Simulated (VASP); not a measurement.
# SnPb2S3 (P1) in VASP: single point with PBE

Aim: the single point of SnPb2S3 with PBE.

Program: VASP 6.6.1. These are calculated values, not measurements. Logs are shortened: lines on timing, memory, paths and dates and some standing lists are left out, and cuts for length are marked.

## 1. The cell of the first run

The typed cell holds 12 atoms: a = 4.236 Å, b = 10.252 Å, c = 7.413 Å, α = 89.63°, β = 89.75°, γ = 89.94°.

## 2. Single point, PBE

The input, INCAR:

```
SYSTEM = SnPb2S3
PREC = Accurate ; ENCUT = 500
EDIFF = 1E-6 ; ISMEAR = 0
SIGMA = 0.1 ; LREAL = .FALSE.
LASPH = .TRUE. ; NELM = 120
ALGO = Normal ; ISIF = 2
LWAVE = .FALSE. ; LCHARG = .FALSE.
GGA = PE ; NBANDS = 72
GGA_COMPAT = .FALSE.
```

The input, KPOINTS:

```
regular mesh
0
G
  4 2 2
  0 0 0
```

The input, POSCAR:

```
SnPb2S3
1.0
    4.2363043614     -0.0041968728      0.0054702090
    0.0076539537      7.2308801851      7.2681486263
    0.0200605702     -5.2212912117      5.2622379454
Sn Pb S
2 4 6
Direct
    0.0280798205      0.3256007830      0.0721386106
    0.0298163383     -0.0045024794      0.4015910582
    0.5096347608      0.6648176324      0.2552187928
    0.5121721861      1.0011766802      0.9185202135
    0.5118145635      0.3330506686      0.5859347293
    0.0093977352      0.6632434169      0.7440116390
    0.4719234687      0.8347482977      0.5644184533
    0.4710019235      0.1633891504      0.2334783034
    0.4727871803      0.4934516214      0.9058514962
   -0.0040311184      0.1761830282      0.7751491724
   -0.0071580845      0.5059768452      0.4357633463
   -0.0054387742      0.8428643554      0.1079241850
```

Potentials or basis: VASP PAW PBE potentials, release 64 (Sn_d, Pb_d, S).

On the command line:

```console
$ cat potpaw_PBE.64/Sn_d/POTCAR potpaw_PBE.64/Pb_d/POTCAR potpaw_PBE.64/S/POTCAR > POTCAR
$ mpirun -np 1 vasp_std > vasp.out
```

OUTCAR:

```text
SYSTEM = SnPb2S3
   PREC = Accurate
   ENCUT = 500
   EDIFF = 1E-6
   ISMEAR = 0
   LREAL = .FALSE.
   LASPH = .TRUE.
   NELM = 120
   ISIF = 2
   GGA = PE

 ion  position               nearest neighbor table
   1  0.028  0.326  0.072-  10 2.69   8 2.78   9 2.83   8 3.12   9 3.16
   2  0.030  0.995  0.402-  12 2.69   7 2.77   8 2.82   7 3.12   8 3.18
   3  0.510  0.665  0.255-   7 2.89  11 2.94  12 2.95  11 3.03  12 3.05   9 3.14
   4  0.512  0.001  0.919-   8 2.88  10 2.92  12 2.96  10 3.02  12 3.06   7 3.15
   5  0.512  0.333  0.586-   9 2.90  11 2.91  10 2.96  11 3.03  10 3.05   8 3.15
   6  0.009  0.663  0.744-  11 2.81   9 2.88   7 2.94   9 3.10   7 3.17  12 3.28
   7  0.472  0.835  0.564-   2 2.77   3 2.89   6 2.94   2 3.12   4 3.15   6 3.17
   8  0.471  0.163  0.233-   1 2.78   2 2.82   4 2.88   1 3.12   5 3.15   2 3.18
   9  0.473  0.493  0.906-   1 2.83   6 2.88   5 2.90   6 3.10   3 3.14   1 3.16
  10  0.996  0.176  0.775-   1 2.69   4 2.92   5 2.96   4 3.02   5 3.05
  11  0.993  0.506  0.436-   6 2.81   5 2.91   3 2.94   3 3.03   5 3.03
  12  0.995  0.843  0.108-   2 2.69   3 2.95   4 2.96   3 3.05   4 3.06   6 3.28

  LATTYP: Found a triclinic cell.
 ALAT       =     7.4130582446
 B/A-ratio  =     1.3830187192
 C/A-ratio  =     0.5714658960
 COS(alpha) =     0.0009632382
 COS(beta)  =     0.0043205090
 COS(gamma) =     0.0064781492

  Lattice vectors:

 A1 = (  -0.0200605702,   5.2212912117,  -5.2622379454)
 A2 = (  -0.0076539537,  -7.2308801851,  -7.2681486263)
 A3 = (  -4.2363043614,   0.0041968728,  -0.0054702090)

Analysis of symmetry for initial positions (statically):
=====================================================================
 Subroutine PRICEL returns:
 Original cell was already a primitive cell.

 Routine SETGRP: Setting up the symmetry group for a
 triclinic supercell.

 Subroutine GETGRP returns: Found  1 space group operations
 (whereof  1 operations were pure point group operations)
 out of a pool of  2 trial point group operations.

The static configuration has the point symmetry C_1 .

Analysis of symmetry for dynamics (positions and initial velocities):
=====================================================================
 Subroutine PRICEL returns:
 Original cell was already a primitive cell.

 Routine SETGRP: Setting up the symmetry group for a
 triclinic supercell.

 Subroutine GETGRP returns: Found  1 space group operations
 (whereof  1 operations were pure point group operations)
 out of a pool of  2 trial point group operations.

The dynamic configuration has the point symmetry C_1 .

 Subroutine INISYM returns: Found  1 space group operations
 (whereof  1 operations are pure point group operations),
 and found     1 'primitive' translations

----------------------------------------------------------------------------------------

                                     Primitive cell

  volume of cell :     321.9565

  direct lattice vectors                    reciprocal lattice vectors
     4.236304361 -0.004196873  0.005470209     0.236055872  0.000327766 -0.000574671
     0.007653954  7.230880185  7.268148626    -0.000020116  0.069240189  0.068701491
     0.020060570 -5.221291212  5.262237945    -0.000217601 -0.095634173  0.095144025

  length of vectors
     4.236309972 10.252398319  7.413058245     0.236056799  0.097540243  0.134901178

  position of ions in fractional coordinates (direct lattice)
     0.028079820  0.325600783  0.072138611
     0.029816338  0.995497521  0.401591058
     0.509634761  0.664817632  0.255218793
     0.512172186  0.001176680  0.918520214
     0.511814564  0.333050669  0.585934729
     0.009397735  0.663243417  0.744011639
     0.471923469  0.834748298  0.564418453
     0.471001923  0.163389150  0.233478303
     0.472787180  0.493451621  0.905851496
     0.995968882  0.176183028  0.775149172
     0.992841916  0.505976845  0.435763346
     0.994561226  0.842864355  0.107924185

  ion indices of the primitive-cell ions
   primitive index   ion index
                 1           1
                 2           2
                 3           3
                 4           4
                 5           5
                 6           6
                 7           7
                 8           8
                 9           9
                10          10
                11          11
                12          12

----------------------------------------------------------------------------------------

 KPOINTS: regular mesh

Automatic generation of k-mesh.
 Grid dimensions read from file:
 generate k-points for:    4    2    2

 Generating k-lattice:

  Cartesian coordinates                     Fractional coordinates (reciprocal lattice)
     0.059013968  0.000081941 -0.000143668     0.250000000  0.000000000  0.000000000
    -0.000010058  0.034620094  0.034350745     0.000000000  0.500000000  0.000000000
    -0.000108800 -0.047817087  0.047572012     0.000000000 -0.000000000  0.500000000

  Length of vectors
     0.059014200  0.048770121  0.067450589

  Shift w.r.t. Gamma in fractional coordinates (k-lattice)
     0.000000000  0.000000000  0.000000000

 Subroutine IBZKPT returns following result:
 ===========================================

 Found     12 irreducible k-points:

 Following reciprocal coordinates:
            Coordinates               Weight
  0.000000  0.000000  0.000000      1.000000
  0.250000  0.000000  0.000000      2.000000
  0.500000  0.000000  0.000000      1.000000
 -0.000000  0.500000  0.000000      1.000000
  0.250000  0.500000  0.000000      2.000000
  0.500000  0.500000  0.000000      1.000000
  0.000000  0.000000  0.500000      1.000000
  0.250000  0.000000  0.500000      2.000000
  0.500000  0.000000  0.500000      1.000000
 -0.000000  0.500000  0.500000      1.000000
  0.250000  0.500000  0.500000      2.000000
  0.500000  0.500000  0.500000      1.000000
   k-points           NKPTS =     12   k-points in BZ     NKDIM =     12   number of bands    NBANDS=     72
   number of dos      NEDOS =    301   number of ions     NIONS =     12
   total plane-waves  NPLWV = 138240
   dimension x,y,z NGX =    32 NGY =   80 NGZ =   54
   dimension x,y,z NGXF=    64 NGYF=  160 NGZF=  108
   ions per type =               2   4   6
   NGX,Y,Z   is equivalent  to a cutoff of  12.56, 12.97, 12.11 a.u.
   NGXF,Y,Z  is equivalent  to a cutoff of  25.12, 25.94, 24.22 a.u.
 SYSTEM =  SnPb2S3
   PREC   = accura    normal or accurate (medium, high low for compatibility)
   ISTART =      0    job   : 0-new  1-cont  2-samecut
   ICHARG =      2    charge: 1-file 2-atom 10-const
   ISPIN  =      1    spin polarized calculation?
   LNONCOLLINEAR =      F non collinear calculations
   LSORBIT =      F    spin-orbit coupling
   LASPH  =      T    aspherical Exc in radial PAW
   ENCUT  =  500.0 eV  36.75 Ry    6.06 a.u.   7.72 18.69 13.52*2*pi/ulx,y,z
   NELM   =    120;   NELMIN=  2; NELMDL= -5     # of ELM steps
   EDIFF  = 0.1E-05   stopping-criterion for ELM
   LREAL  =      F    real-space projection
   EDIFFG = 0.1E-04   stopping-criterion for IOM
   NSW    =      0    number of steps for IOM
   IBRION =     -1    ionic relax: 0-MD 1-quasi-New 2-CG
   NFREE  =      0    steps in history (QN), initial steepest desc. (CG)
   ISIF   =      2    stress and relaxation
   ISYM   =      2    0-nonsym 1-usesym 2-fastsym
   POTIM  = 0.5000    time-step for ionic-motion
   TEBEG  =    0.0;   TEEND  =   0.0 temperature during run
   PSTRESS=    0.0 pullay stress
   NELECT =     120.0000    total number of electrons
   NUPDOWN=      -1.0000    fix difference up-down
   EMIN   =  10.00;   EMAX   =-10.00  energy-range for DOS
   EFERMI =   0.00;   METHOD = LEGACY
   ISMEAR =     0;   SIGMA  =   0.10  broadening in eV -4-tet -1-fermi 0-gaus
   EFERMI_NEDOS =   21; number of points for ismear=-14 and -15
   IALGO  =     38    algorithm
   IMIX   =      4    mixing-type and parameters
     AMIX     =   0.40;   BMIX     =  1.00
     AMIX_MAG =   1.60;   BMIX_MAG =  1.00
  volume/ion in A,a.u.               =      26.83       181.06
  Fermi-wavevector in a.u.,A,eV,Ry     =   1.178156  2.226392 18.885590  1.388052
  Thomas-Fermi vector in A             =   2.314490
   LORBIT       =      0    0 simple, 1 ext, 2 COOP (PROOUT), +10 PAW based schemes
   GGA     = PE    functional components
   LHFCALC =     F    Hartree Fock is set to
   AEXX    =    0.0000 exact exchange contribution
   IVDW    =     0    specifies the selected vdW correction
   LEPSILON=     F    determine dielectric tensor
   LRPA    =     F    only Hartree local field effects (RPA)
 non-spin polarized calculation
 Gauss-broadening in eV      SIGMA  =   0.10
  energy-cutoff  :      500.00
  volume of cell :      321.96
 maximum number of plane-waves:      8204
 NGX is ok and might be reduce to    32
   NGX = 15   NGY = 37   NGZ = 27

 number of electron     120.0000006 magnetization

 Free energy of the ion-electron system (eV)
  ---------------------------------------------------
  ext. energy  EPLUGINS =         0.00000000
  ---------------------------------------------------
  free energy    TOTEN  =       -52.64974047 eV

  energy without entropy =      -52.64973917  energy(sigma->0) =      -52.64973982

 E-fermi :   5.7961     XC(G=0):  -9.4733

 val. band max:        5.4953146680   @ k =   0.5000   0.5000   0.5000
 cond. band min:       6.0898420315   @ k =  -0.0000   0.5000   0.0000
 fundamental gap:      0.5945273635
 Fermi energy:         5.7960953192

 k-point     1 :       0.0000    0.0000    0.0000
  band No.  band energies     occupation
      1     -15.8853      2.00000
      2     -15.8835      2.00000
      3     -15.8802      2.00000
      4     -15.8639      2.00000
      5     -15.8594      2.00000
      6     -15.8515      2.00000
[... 64 lines left out ...]
     71       8.9790      0.00000
     72       9.0863      0.00000
[... 823 lines left out ...]
     71       9.7388      0.00000
     72       9.8695      0.00000

------------------------ aborting loop because EDIFF is reached ----------------------------------------

  FORCE on cell =-STRESS in cart. coord.  units (eV):
  Direction    XX          YY          ZZ          XY          YZ          ZX
  --------------------------------------------------------------------------------------
  -------------------------------------------------------------------------------------
  Total        0.0137232     -0.0762100     -0.0128149     -0.0006295      0.1595909     -0.0134628
  in kB        0.0682918     -0.3792496     -0.0637718     -0.0031324      0.7941845     -0.0669960
  external PRESSURE =      -0.1249098 kB  Pullay stress =       0.0000000 kB

 VOLUME and BASIS-vectors are now :
 -----------------------------------------------------------------------------
  energy-cutoff  :      500.00
  volume of cell :      321.96
      direct lattice vectors                 reciprocal lattice vectors
     4.236304361 -0.004196873  0.005470209     0.236055872  0.000327766 -0.000574671
     0.007653954  7.230880185  7.268148626    -0.000020116  0.069240189  0.068701491
     0.020060570 -5.221291212  5.262237945    -0.000217601 -0.095634173  0.095144025

 POSITION                                       TOTAL-FORCE (eV/Angst)
 -----------------------------------------------------------------------------------
      0.12289      1.97761      2.74628        -0.006849      0.005927     -0.000828
      0.14199      5.10137      9.34885        -0.005387     -0.011723     -0.005676
      2.16918      3.47251      6.17780         0.005264     -0.013874      0.003987
      2.18815     -4.78950      4.84483         0.003373      0.003320      0.004470
      2.18251     -0.65323      5.50679        -0.000445      0.006684      0.012529
      0.05981      0.91109      8.73577         0.011021      0.002570     -0.004953
      2.01692      3.08699      9.03976        -0.005093      0.004498      0.005569
      2.00124     -0.03959      2.41873         0.006787     -0.004624     -0.001477
      2.02482     -1.16361      8.35587        -0.007233     -0.002346     -0.001683
      4.23613     -2.77750      5.36499         0.001667     -0.002295     -0.007293
      4.21859      1.37924      5.97604         0.000219      0.004288      0.000392
      4.22188      5.52697      6.69943        -0.003323      0.007575     -0.005037
 -----------------------------------------------------------------------------------
    total drift:                               -0.000041     -0.000203      0.001702

  FREE ENERGIE OF THE ION-ELECTRON SYSTEM (eV)
  ---------------------------------------------------
  free  energy   TOTEN  =       -52.6497404680 eV

  energy  without entropy=      -52.6497391728  energy(sigma->0) =      -52.64973982
```

It took 8.9 min on 1 thread of Intel Xeon 8259CL, shared host; peak memory 0.48 GiB.

What came out:

| Property | Result |
| --- | --- |
| Free energy | -52.6497 eV |
| Pressure | 0.0 GPa |
| Largest force | 0.015 eV/Å |
| Band gap on the k mesh | 0.59 eV (least direct gap 0.60 eV) |

Forces on the atoms (eV/Å):
```
Sn  -0.007  0.006 -0.001
Sn  -0.005 -0.012 -0.006
Pb   0.005 -0.014  0.004
Pb   0.003  0.003  0.004
Pb   0.000  0.007  0.013
Pb   0.011  0.003 -0.005
S   -0.005  0.004  0.006
S    0.007 -0.005 -0.001
S   -0.007 -0.002 -0.002
S    0.002 -0.002 -0.007
S    0.000  0.004  0.000
S   -0.003  0.008 -0.005
```

Levels at points of the mesh, in eV from the valence-band top:
| k point | band 57 | band 58 | band 59 | band 60 | band 61 | band 62 | band 63 | band 64 |
| --- | --- | --- | --- | --- | --- | --- | --- | --- |
| (0.00, 0.00, 0.00) | -1.34 | -1.28 | -0.80 | -0.61 | 1.28 | 1.38 | 1.72 | 1.85 |
| (0.50, 0.00, 0.00) | -1.83 | -1.59 | -0.97 | -0.47 | 1.31 | 1.37 | 2.27 | 2.46 |
| (0.00, 0.50, 0.00) | -1.58 | -1.48 | -0.57 | -0.01 | 0.59 | 0.68 | 1.93 | 1.96 |
| (0.50, 0.50, 0.00) | -1.46 | -1.17 | -1.04 | -0.96 | 1.93 | 2.07 | 2.10 | 2.13 |
| (0.00, 0.00, 0.50) | -1.09 | -0.97 | -0.90 | -0.53 | 1.29 | 1.40 | 1.88 | 2.00 |
| (0.50, 0.00, 0.50) | -1.60 | -1.52 | -1.24 | -0.86 | 1.53 | 1.61 | 1.71 | 1.75 |
| (0.00, 0.50, 0.50) | -1.61 | -1.17 | -0.77 | -0.71 | 1.47 | 1.54 | 1.66 | 2.30 |
| (0.50, 0.50, 0.50) | -1.87 | -1.85 | -0.63 | 0.00 | 0.67 | 0.75 | 1.89 | 1.99 |

Caveat: the k points lie up to 0.42 Å⁻¹ apart; spin-orbit coupling is left out, which moves the levels of the heavy elements. A k mesh can miss the band edges.
